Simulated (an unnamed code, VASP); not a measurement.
LiH in VASP and in the unnamed code

File INCAR:

```
ALGO = Fast
EDIFF = 1E-6
ENCUT = 520
GGA = PS
ISIF = 2
ISMEAR = 0
LASPH = True
LCHARG = False
LREAL = False
LWAVE = False
NBANDS = 24
NELM = 60
PREC = Accurate
SIGMA = 0.05
```

File KPOINTS:

```
k-points
0
Gamma
  9 9 2
```

The input POSCAR:

```
LiH
1.0
    1.9895719486     -1.9895719486      0.0000000000
    1.9895719486      0.0000000000     -1.9895719486
    9.1129883326      9.1129883326      9.1129883326
Li H
6 6
Direct
    1.0000000000      0.0000000000      0.3274840057
    0.3333333333      0.3333333333      0.1819355587
    0.6666666667      0.6666666667      0.4730324526
    1.0000000000      1.0000000000      0.7641293466
    0.3333333333      0.3333333333      0.6185808996
    0.6666666667      0.6666666667      0.0363871117
    0.6666666667      0.6666666667      0.2547097822
    0.0000000000      0.0000000000      0.1091613352
    0.3333333333      0.3333333333      0.4002582292
    0.6666666667      0.6666666667      0.6913551231
    1.0000000000      1.0000000000      0.5458066761
    0.3333333333      0.3333333333      0.8369035701
```

Input for the unnamed code:

```yaml
crystal:
  lattice:
    - [1.9895719486, -1.9895719486, 0.0]
    - [1.9895719486, 0.0, -1.9895719486]
    - [9.1129883326, 9.1129883326, 9.1129883326]
  atoms:
    - { symbol: Li, position: [1.0, 0.0, 0.3274840057] }
    - { symbol: Li, position: [0.3333333333, 0.3333333333, 0.1819355587] }
    - { symbol: Li, position: [0.6666666667, 0.6666666667, 0.4730324526] }
    - { symbol: Li, position: [1.0, 1.0, 0.7641293466] }
    - { symbol: Li, position: [0.3333333333, 0.3333333333, 0.6185808996] }
    - { symbol: Li, position: [0.6666666667, 0.6666666667, 0.0363871117] }
    - { symbol: H, position: [0.6666666667, 0.6666666667, 0.2547097822] }
    - { symbol: H, position: [0.0, 0.0, 0.1091613352] }
    - { symbol: H, position: [0.3333333333, 0.3333333333, 0.4002582292] }
    - { symbol: H, position: [0.6666666667, 0.6666666667, 0.6913551231] }
    - { symbol: H, position: [1.0, 1.0, 0.5458066761] }
    - { symbol: H, position: [0.3333333333, 0.3333333333, 0.8369035701] }
basis:
  ecutwfc: 420
kpoints:
  mp_grid: { grid: [9, 9, 2] }
hamiltonian:
  xc: pbesol
scf:
  occupations: { method: gaussian, width: 0.05 }
output:
  forces: true
  stress: true
  eigenvalues: true
```

Alike in both runs: task single point; functional PBEsol; k mesh 9 × 9 × 2; occupations gaussian, width 0.05 eV; no spin polarisation.

|  | VASP | unnamed code |
| --- | --- | --- |
| version | VASP 6.6.1 | unnamed code |
| potentials or method | VASP PAW PBE potentials, release 64 (Li_sv, H) | scalar-relativistic, plane waves, PAW |
| plane-wave cutoff (eV) | 520 | 420 |
| valence electrons in the cell | 24 | 24 |

```csv
,VASP,unnamed code,unnamed code less VASP
gap on the k mesh at the Fermi level (eV),none,none,-
rms of the force components (eV/Å),0.207,0.207,-0.0003
```

VASP's potentials were made for PBE, not for PBEsol. Atom by atom the forces differ by 0.001 eV/Å (rms over components). A gap of «none» marks a metal or a gap that the smearing closes. The functional is the same, so the differences come from potentials, cutoffs and numerics.

Noted on VASP's run: the cutoff is under 1.25 times that of the potentials, so the pressure is a little rough.

How long it took:

- unnamed code: 2.1 s of wall time on 2 threads of an Intel Xeon at 2.6 GHz (Ice Lake), started by `dft run input.yaml --threads 2 --pin off --max-ram 5120MiB --backend cpu --events-out ev --progress --plain --runs-dir out`.

Each run was timed once on a shared host, so it is rough. A time includes anything else that the run computed. The unnamed code was a development build.
